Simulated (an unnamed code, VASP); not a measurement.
## WS2 in VASP and in the unnamed code

File INCAR:

```
SYSTEM = WS2
PREC     = Accurate       ! precision mode
ENCUT    = 520            ! plane-wave cutoff, eV
EDIFF    = 1E-6           ! SCF threshold, eV
ISMEAR   = 0              ! smearing method
SIGMA    = 0.05           ! smearing width, eV
LREAL    = .False.        ! projectors in reciprocal space
LASPH    = .True.         ! aspherical terms in the spheres
NELM     = 100            ! most SCF steps
ALGO     = Normal         ! electronic algorithm
ISIF     = 2              ! what is computed and relaxed
LWAVE    = .False.        ! write WAVECAR
LCHARG   = .False.        ! write CHGCAR
GGA      = PS             ! functional
NBANDS   = 35             ! bands
```

Contents of KPOINTS:

```
Automatic mesh
0
Gamma
  12 12 2
  0 0 0
```

File POSCAR:

```
WS2
1.0
    3.1458813836      0.0000000000      0.0000000000
   -1.5729406918      2.7244131955      0.0000000000
    0.0000000000      0.0000000000     23.5674572586
W S
2 4
Direct
    0.3333333333      0.6666666667      0.6345758579
    0.6666666667      0.3333333333      0.3654241421
    0.3333333333      0.6666666667      0.2989469828
    0.6666666667      0.3333333333      0.5585022836
    0.3333333333      0.6666666667      0.4319506534
    0.6666666667      0.3333333333      0.7010530172
```

Input for the unnamed code:

```yaml
crystal:
  lattice:
    - [3.1458813836, 0.0, 0.0]
    - [-1.5729406918, 2.7244131955, 0.0]
    - [0.0, 0.0, 23.5674572586]
  atoms:
    - { symbol: W, position: [0.3333333333, 0.6666666667, 0.6345758579] }
    - { symbol: W, position: [0.6666666667, 0.3333333333, 0.3654241421] }
    - { symbol: S, position: [0.3333333333, 0.6666666667, 0.2989469828] }
    - { symbol: S, position: [0.6666666667, 0.3333333333, 0.5585022836] }
    - { symbol: S, position: [0.3333333333, 0.6666666667, 0.4319506534] }
    - { symbol: S, position: [0.6666666667, 0.3333333333, 0.7010530172] }
basis:
  ecutwfc: 420
kpoints:
  mp_grid: { grid: [12, 12, 2] }
hamiltonian:
  xc: pbesol
scf:
  occupations: { method: gaussian, width: 0.05 }
output:
  forces: true
  stress: true
  eigenvalues: true
```

Alike in both runs: task single point; functional PBEsol; k mesh 12 × 12 × 2; occupations gaussian, width 0.05 eV; no spin polarisation.

|  | VASP | unnamed code |
| --- | --- | --- |
| version | VASP 6.6.1 | unnamed code |
| potentials or method | VASP PAW PBE potentials, release 64 (W_sv, S) | scalar-relativistic, plane waves, PAW |
| plane-wave cutoff (eV) | 520 | 420 |
| valence electrons in the cell | 52 | 52 |

VASP gave:

| Item | Value |
| --- | --- |
| gap on the k mesh at the Fermi level (eV) | 1.36 |
| least direct gap on the mesh (eV) | 1.79 |
| rms of the force components (eV/Å) | 1.000 |

Question: What did the unnamed code give for the same quantities?

Answer: gap on the k mesh at the Fermi level (eV): 1.35; least direct gap on the mesh (eV): 1.78; rms of the force components (eV/Å): 1.001.

VASP's potentials were made for PBE, not for PBEsol. Atom by atom the forces differ by 0.009 eV/Å (rms over components).

Spin-orbit coupling is off throughout.

Run times:

|  | VASP | unnamed code |
| --- | --- | --- |
| wall time | not given | 15 s |
| run on | 1 core | 1 thread |
| processor | Intel Xeon 8259CL | Intel Xeon Platinum 8488C (Sapphire Rapids) |
| launch command | `mpirun -np 1 vasp_std > vasp.out` | `dft run input.yaml --threads 1 --pin off --max-ram 2560MiB --backend cpu --events-out ev --progress --plain --runs-dir out` |

Each time is that of a single run on a host shared with other jobs, which can slow it. A time includes anything else that the run computed. The unnamed code was a development build. These times show the scale of the cost.
